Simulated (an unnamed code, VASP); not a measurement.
**Two plane-wave programs on WC**

```
W C
1.0
     2.88494    0.00000    0.00000
    -1.44247    2.49843    0.00000
     0.00000    0.00000    2.81162
W C
1 1
Cartesian
  0.0000 0.0000 0.0000
  1.4425 0.8328 1.4058
```

Alike in both runs: functional LDA; k mesh 16 × 16 × 12; occupations fermi-dirac, width 0.15 eV; no spin polarisation.

The unnamed code relaxed the structure, and its values are those at the end. VASP's run is a single point on that final structure, the one shown.

```csv
,VASP,unnamed code
version,VASP 6.6.1,unnamed code
potentials or method,"VASP PAW LDA potentials, release 64 (W_sv, C), cutoff 520 eV","scalar-relativistic, plane waves, PAW"
valence electrons in the cell,18,18
```

The unnamed code gave:

```
gap on the k mesh at the Fermi level (eV) : none
pressure (GPa)                            : 0.0
```

**Question.** What did VASP give for the same quantities?

**Answer.** gap on the k mesh at the Fermi level (eV): none; pressure (GPa): 2.6.

LDA's correlation is that of Perdew and Zunger in VASP and of Perdew and Wang (1992) in the unnamed code. A gap of «none» marks a metal or a gap that the smearing closes.

Spin-orbit coupling is off throughout.

Cost of the runs:

- unnamed code: 10 s of wall time on 4 threads of an Arm Neoverse V1, started by `dft run input.yaml --threads 4 --pin off --max-ram 10240MiB --backend cpu --events-out ev --progress --plain --runs-dir out`.

Each time is that of a single run on a shared host, so it is rough. The unnamed code's time covers its whole relaxation, of 5 steps. The unnamed code was a development build.
